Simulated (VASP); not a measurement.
Wanted: the native input for a VASP 6.6.1 run.

```
Task                   : single point
Functional             : PBE
Potentials or basis    : VASP PAW PBE potentials, release 64 (Ho_3, O), 4f in core
Cutoff                 : 600 eV
k mesh                 : 4 × 4 × 4
Occupations            : gaussian, width 0.1 eV
Spin                   : no spin polarisation
Dipole correction      : no
Further INCAR settings : ALGO = Normal; EDIFF = 1e-06; NBANDS = 33
```

The structure of Ho2O lies in POSCAR:

```
Ho2O
1.0
    0.0000000000      3.3309130971      5.2732897134
    3.3354456021      0.0000000000      5.2732897134
    3.3354456021      3.3309130971      0.0000000000
Ho O
4 2
Direct
    0.2644786195      0.2644786195      0.7355213805
    0.7355213805      0.7355213805      0.2644786195
    0.5144786195      0.5144786195      0.9855213805
    0.9855213805      0.9855213805      0.5144786195
    0.5000000000      0.5000000000      0.5000000000
    0.7500000000      0.7500000000      0.7500000000
```

The cell was generated, and may not be a known phase.

The input as run:

INCAR

```
SYSTEM = Ho2O
ALGO = Normal ; EDIFF = 1E-6
ENCUT = 600 ; GGA = PE
GGA_COMPAT = .False. ; ISIF = 2
ISMEAR = 0 ; LASPH = .True.
LCHARG = .False. ; LMAXMIX = 6
LREAL = .False. ; LWAVE = .False.
NBANDS = 33 ; NELM = 200
PREC = Accurate ; SIGMA = 0.1
```

KPOINTS

```
k-points
0
Gamma
  4 4 4
  0 0 0
```

Potentials or basis: VASP PAW PBE potentials, release 64 (Ho_3, O), 4f in core.

Launch:

```console
$ cat potpaw_PBE.64/Ho_3/POTCAR potpaw_PBE.64/O/POTCAR > POTCAR
$ mpirun -np 1 vasp_std > vasp.out
```

It gave:

```
Pressure               : 0.7 GPa
Band gap on the k mesh : zero (bands 24 and 25 overlap by 1.29 eV)
```

Caveat: the k points lie up to 0.37 Å⁻¹ apart, too coarse for converged energies and pressures of a metal; spin-orbit coupling is left out, which moves the levels of the heavy elements; the 4f electrons are frozen in the core, so they carry no moment and show no levels; the run has no spin polarisation.

Wall time 2.4 min on 1 thread of Intel(R) Xeon(R) Platinum 8259CL CPU @ 2.50GHz (Skylake/Cascade Lake), on a shared host, peak memory 0.34 GiB.
